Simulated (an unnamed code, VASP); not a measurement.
## SiRu in VASP and in the unnamed code

```
CELL_PARAMETERS angstrom
2.91612 0.00000 0.00000
0.00000 2.91612 0.00000
0.00000 0.00000 2.91612
ATOMIC_POSITIONS crystal
Si 0.50000 0.50000 0.50000
Ru 0.00000 0.00000 0.00000
```

Alike in both runs: task single point; functional LDA; k mesh 6 × 6 × 6; occupations gaussian, width 0.1 eV; no spin polarisation.

|  | VASP | unnamed code |
| --- | --- | --- |
| version | VASP 6.6.1 | unnamed code |
| potentials or method | VASP PAW LDA potentials, release 64 (Si, Ru_pv), cutoff 500 eV | scalar-relativistic, plane waves, PAW |
| valence electrons in the cell | 18 | 20 |

```tsv
	VASP	unnamed code	unnamed code less VASP
gap on the k mesh at the Fermi level (eV)	none	none	-
pressure (GPa)	-5.2	-5.9	-0.66
```

The unnamed code warns that its potentials were made for another functional, while VASP's fit it. LDA's correlation is that of Perdew and Zunger in VASP and of Perdew and Wang (1992) in the unnamed code. A gap of «none» marks a metal or a gap that the smearing closes. VASP's potentials hold 18 valence electrons a cell and the unnamed code's 20, so a difference there can come from the potentials and not from the codes.

Run times:

|  | VASP | unnamed code |
| --- | --- | --- |
| wall time | not given | 0.5 s |
| run on | 1 core | 2 threads |
| processor | AMD EPYC 7R43 (Zen 3) | Intel Xeon at 2.3 GHz |
| launch command | `mpirun -np 1 vasp_std > vasp.out` | `dft run input.yaml --threads 2 --pin off --max-ram 6144MiB --backend cpu --events-out ev --progress --plain --runs-dir out` |

Each time is that of a single run on a shared host, so it is rough. A time includes anything else that the run computed. The unnamed code was a development build. These times show the scale of the cost.
